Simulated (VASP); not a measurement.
Set up this calculation in VASP 6.6.1, as the native input.

| Property | Result |
| --- | --- |
| Task | relaxation of cell and atoms |
| Functional | LDA |
| Potentials or basis | VASP PAW LDA potentials, release 64 (V_sv, Si) |
| Cutoff | 600 eV |
| k mesh | 14 × 14 × 14 |
| Occupations | fermi-dirac, width 0.1 eV |
| Spin | no spin polarisation |
| Target pressure | 39 GPa |
| Dipole correction | no |
| Further INCAR settings | ALGO = Normal; EDIFF = 1e-07; IBRION = 2; EDIFFG = -0.005; NSW = 32; ISIF = 3 |

The structure of VSi (rocksalt type) lies in POSCAR:

```
VSi
1.0
    0.0000000000      2.2588840968      2.2588840968
    2.2588840968      0.0000000000      2.2588840968
    2.2588840968      2.2588840968      0.0000000000
V Si
1 1
Direct
    0.0000000000      0.0000000000      0.0000000000
    0.5000000000      0.5000000000      0.5000000000
```

One way to write it, as run:

INCAR

```
  PREC = Accurate
  ENCUT = 600
  EDIFF = 1E-7
  ISMEAR = -1
  SIGMA = 0.1
  LREAL = False
  LASPH = True
  NELM = 100
  ALGO = Normal
  ISIF = 3
  LWAVE = False
  LCHARG = False
  GGA = CA
  IBRION = 2
  NSW = 32
  EDIFFG = -0.005
  PSTRESS = 390.0
```

KPOINTS

```
Automatic mesh
0
Gamma
  14 14 14
```

Potentials or basis: VASP PAW LDA potentials, release 64 (V_sv, Si).

Command:

```bash
$ cat potpaw_LDA.64/V_sv/POTCAR potpaw_LDA.64/Si/POTCAR > POTCAR
$ mpirun -np 1 vasp_std > vasp.out
```

It gave:

The relaxed volume is 11.55 Å³/atom. The relaxed cell is a = 3.197 Å, b = 3.197 Å, c = 3.197 Å, α = 60.00°, β = 60.00°, γ = 60.00°, the space group after relaxing (to 0.1 Å) is Fm-3m (No. 225) and the energy change on relaxing (the run minimises the enthalpy) is -6.4 meV/atom. The ionic steps are 3, the pressure after relaxing is 39.0 GPa and the band gap on the k mesh is zero (an odd number of electrons rules out a gap without spin polarisation).

Caveat: the cell is relaxed towards a set pressure, so the run minimises the enthalpy, not the energy; an odd number of electrons without spin polarisation forces a metal; a magnetic or distorted state may lie lower.

Wall time 67 s on 1 thread of Intel Xeon 8481C, with other jobs on the host, peak memory 0.18 GiB.
